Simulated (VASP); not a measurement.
Set up this calculation in VASP 6.6.1, as the native input.

```
Task                   : single point
Functional             : r2SCAN
Potentials or basis    : VASP PAW PBE potentials, release 64 (Fe)
Cutoff                 : 520 eV
k mesh                 : 12 × 12 × 12
Occupations            : gaussian, width 0.05 eV
Spin                   : collinear spin, ferromagnetic start
Starting moments       : [2.5, 2.5] μB
Dipole correction      : no
Further INCAR settings : ALGO = Normal; EDIFF = 1e-07; NBANDS = 19
```

The system is Fe.

```
Fe
1.0
     2.86824    0.00000    0.00000
     0.00000    2.86824    0.00000
     0.00000    0.00000    2.86824
Fe
2
Cartesian
  0.0000 0.0000 0.0000
  1.4341 1.4341 1.4341
```

One way to write it, as run:

POSCAR

```
Fe
1.0
    2.8682360852      0.0000000000      0.0000000000
    0.0000000000      2.8682360852      0.0000000000
    0.0000000000      0.0000000000      2.8682360852
Fe
2
Direct
    0.0000000000      0.0000000000      0.0000000000
    0.5000000000      0.5000000000      0.5000000000
```

INCAR.step1

```
SYSTEM = Fe
ALGO = Normal
EDIFF = 1E-4
ENCUT = 520
GGA = PE
ISMEAR = 0
ISPIN = 2
LASPH = .TRUE.
LCHARG = .FALSE.
LMAXMIX = 4
LREAL = .FALSE.
LWAVE = .TRUE.
MAGMOM = 2.5 2.5
NBANDS = 19
NELM = 150
PREC = Accurate
SIGMA = 0.05
```

INCAR.step2

```
SYSTEM = Fe
ALGO = Normal
EDIFF = 1E-7
ENCUT = 520
ISIF = 2
ISMEAR = 0
ISPIN = 2
ISTART = 1
LASPH = .TRUE.
LCHARG = .FALSE.
LMAXMIX = 4
LMIXTAU = .TRUE.
LORBIT = 11
LREAL = .FALSE.
LWAVE = .FALSE.
MAGMOM = 2.5 2.5
METAGGA = R2SCAN
NBANDS = 19
NELM = 150
PREC = Accurate
SIGMA = 0.05
```

KPOINTS

```
k-points
0
G
  12 12 12
  0 0 0
```

Potentials or basis: VASP PAW PBE potentials, release 64 (Fe).

Launch:

```bash
$ cat potpaw_PBE.64/Fe/POTCAR > POTCAR
$ cp INCAR.step1 INCAR
$ mpirun -np 1 vasp_std > vasp.out
$ cp INCAR.step2 INCAR
$ mpirun -np 1 vasp_std > vasp.out
```

It gave:

```json
{"Pressure": "0.1 GPa", "Net moment": "5.35 μB per cell", "Site moments": "Fe +2.75 μB", "Valence electrons inside the program's atomic spheres": "Fe 7.19"}
```

Caveat: the PAW data sets were made with another functional, which shifts forces and pressure a little.

It took 2.1 min on 1 thread of Intel(R) Xeon(R) Platinum 8559C (Emerald Rapids), with other jobs on the host, peak memory 0.19 GiB.
